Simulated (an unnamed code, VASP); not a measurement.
VO2: VASP beside the unnamed code

```xyz
6
Lattice="4.5072 0.0000 0.0000 0.0000 4.5072 0.0000 0.0000 0.0000 3.0444" Properties=species:S:1:pos:R:3 pbc="T T T"
V     2.2536    2.2536    1.5222
V     0.0000    0.0000    0.0000
O     0.9031    3.6041    1.5222
O     3.6041    0.9031    1.5222
O     3.1567    3.1567    0.0000
O     1.3505    1.3505    0.0000
```

Alike in both runs: functional LDA; k mesh 6 × 6 × 9; occupations fermi-dirac, width 0.05 eV; collinear spin.

```csv
,VASP,unnamed code
version,VASP 6.6.1,unnamed code
potentials or method,"VASP PAW LDA potentials, release 64 (V_sv, O)",unnamed-code PAW
plane-wave cutoff (eV),600,420
valence electrons in the cell,50,50
task,single point,band structure
```

VASP gave:

| Item | Value |
| --- | --- |
| gap on the k mesh at the Fermi level (eV) | none |
| pressure (GPa) | -22.2 |
| traceless stress, the component that is largest in VASP (GPa) | -13.69 |
| net moment per atom (μB) | 0.33 |
| size of the moment on the site where the two differ most (μB) | 1.03 |

Problem. What did the unnamed code give for the same quantities?

Solution. gap on the k mesh at the Fermi level (eV): none; pressure (GPa): -22.9; traceless stress, the component that is largest in VASP (GPa): -13.73; net moment per atom (μB): 0.33; size of the moment on the site where the two differ most (μB): 0.83.

LDA's correlation is that of Perdew and Zunger in VASP and of Perdew and Wang (1992) in the unnamed code. Site moments also hang on the region over which each program counts them. A gap of «none» marks a metal or a gap that the smearing closes.

Noted on the unnamed code's run: Pulay correction over one GPa.

Run times:

- unnamed code: 39 s of wall time on 2 threads of an Intel Xeon at 2.5 GHz (Skylake/Cascade Lake), started by `dft run input.yaml --threads 2 --pin off --max-ram 5632MiB --backend cpu --events-out ev --progress --plain --runs-dir out`.

Each run was timed once on a host shared with other jobs, which can slow it. A run may also have computed things that aren't shown. The unnamed code was a development build. These times show the scale of the cost.
